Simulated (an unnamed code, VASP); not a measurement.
## Ge2Sb2Te5 in VASP and in the unnamed code

Contents of INCAR:

```
PREC = Accurate
ENCUT = 520
EDIFF = 1E-6
ISMEAR = 0
SIGMA = 0.15
LREAL = False
LASPH = True
NELM = 60
ALGO = Normal
ISIF = 2
LWAVE = False
LCHARG = False
GGA = PS
NBANDS = 44
```

The input KPOINTS:

```
Automatic mesh
0
Gamma
  12 12 4
```

File POSCAR:

```
Ge2Sb2Te5
1.0
    4.2017340711      0.0000000000      0.0000000000
   -2.1008670355      3.6388084455      0.0000000000
    0.0000000000      0.0000000000     17.1060849616
Ge Sb Te
2 2 5
Direct
    0.0000000000      0.0000000000      0.3381076066
    0.0000000000      0.0000000000      0.6618923934
    0.3333333333      0.6666666667      0.1166940745
    0.6666666667      0.3333333333      0.8833059255
    0.0000000000      0.0000000000      0.0000000000
    0.3333333333      0.6666666667      0.7810582628
    0.6666666667      0.3333333333      0.2189417372
    0.3333333333      0.6666666667      0.4206821731
    0.6666666667      0.3333333333      0.5793178269
```

Input for the unnamed code:

```yaml
crystal:
  lattice:
    - [4.2017341377, 0.0, 0.0]
    - [-2.1008670688, 3.6388085032, 0.0]
    - [0.0, 0.0, 17.1060849488]
  atoms:
    - { symbol: Ge, position: [0.0, 0.0, 0.3381075982] }
    - { symbol: Ge, position: [0.0, 0.0, 0.6618924018] }
    - { symbol: Sb, position: [0.3333333333, 0.6666666667, 0.1166940723] }
    - { symbol: Sb, position: [0.6666666667, 0.3333333333, 0.8833059277] }
    - { symbol: Te, position: [0.0, 0.0, 0.0] }
    - { symbol: Te, position: [0.3333333333, 0.6666666667, 0.7810582678] }
    - { symbol: Te, position: [0.6666666667, 0.3333333333, 0.2189417322] }
    - { symbol: Te, position: [0.3333333333, 0.6666666667, 0.4206821615] }
    - { symbol: Te, position: [0.6666666667, 0.3333333333, 0.5793178385] }
basis:
  ecutwfc: 420
kpoints:
  mp_grid: { grid: [12, 12, 4] }
hamiltonian:
  xc: pbesol
scf:
  occupations: { method: gaussian, width: 0.15 }
output:
  forces: true
  stress: true
  eigenvalues: true
```

Alike in both runs: task single point; functional PBEsol; k mesh 12 × 12 × 4; occupations gaussian, width 0.15 eV; no spin polarisation.

|  | VASP | unnamed code |
| --- | --- | --- |
| version | VASP 6.6.1 | unnamed code |
| potentials or method | VASP PAW PBE potentials, release 64 (Ge_d, Sb, Te) | scalar-relativistic, plane waves, PAW |
| plane-wave cutoff (eV) | 520 | 420 |
| valence electrons in the cell | 68 | 138 |

VASP gave:

```
gap on the k mesh at the Fermi level (eV) : none
pressure (GPa)                            : 0.1
rms of the force components (eV/Å)        : 0.014
```

Estimate the unnamed code's values.

gap on the k mesh at the Fermi level (eV): none; pressure (GPa): 0.0; rms of the force components (eV/Å): 0.003.

VASP's potentials were made for PBE, not for PBEsol. Atom by atom the forces differ by 0.012 eV/Å (rms over components). A gap of «none» marks a metal or a gap that the smearing closes. The functional is the same, so the differences come from potentials, cutoffs and numerics. VASP's potentials hold 68 valence electrons a cell and the unnamed code's 138, so a difference there can come from the potentials and not from the codes.

Spin-orbit coupling is off throughout.

Run times:

|  | VASP | unnamed code |
| --- | --- | --- |
| wall time | not given | 22 s |
| run on | 1 core | 2 threads |
| processor | Intel Xeon 8259CL | Intel Xeon 6975P-C (Granite Rapids) |
| launch command | `mpirun -np 1 vasp_std > vasp.out` | `dft run input.yaml --threads 2 --pin off --max-ram 5120MiB --backend cpu --events-out ev --progress --plain --runs-dir out` |

Each run was timed once on a host shared with other jobs, which can slow it. A run may also have computed things that aren't shown. The unnamed code was a development build. These times show the scale of the cost.
